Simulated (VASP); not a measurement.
Here is a VASP 6.6.1 calculation.

File INCAR:

```
SYSTEM = InAs
PREC = Accurate ; ENCUT = 600
EDIFF = 1E-7 ; ISMEAR = 0
SIGMA = 0.1 ; LREAL = .FALSE.
LASPH = .TRUE. ; NELM = 60
ALGO = Normal ; ISIF = 3
LWAVE = .FALSE. ; LCHARG = .FALSE.
GGA = PE ; IBRION = 2
NSW = 100 ; EDIFFG = -0.01
```

The input KPOINTS:

```
regular mesh
0
G
  16 16 16
  0 0 0
```

POSCAR

```
InAs
1.0
    3.5720630441      0.0000000000      0.0000000000
    0.0000000000      3.5720630441      0.0000000000
    0.0000000000      0.0000000000      3.5720630441
In As
1 1
Direct
    0.0000000000      0.0000000000      0.0000000000
    0.5000000000      0.5000000000      0.5000000000
```

Potentials or basis: VASP PAW PBE potentials, release 64 (In_d, As).

The run is started by

```bash
$ cat potpaw_PBE.64/In_d/POTCAR potpaw_PBE.64/As/POTCAR > POTCAR
$ mpirun -np 1 vasp_std > vasp.out
```

(1) What does it give for the relaxed volume?

(2) Estimate the space group after relaxing (to 0.1 Å).

Results:

(1) 22.95 Å³/atom.

(2) Pm-3m (No. 221).

Caveat: the highest band is partly filled, so the run has too few bands.

Run time: the PBE cell relaxation behind this (2 atoms in its input) took 92 s on one MPI rank of Intel Xeon Platinum 8488C (Sapphire Rapids). The host was shared with other jobs, which can slow a run.
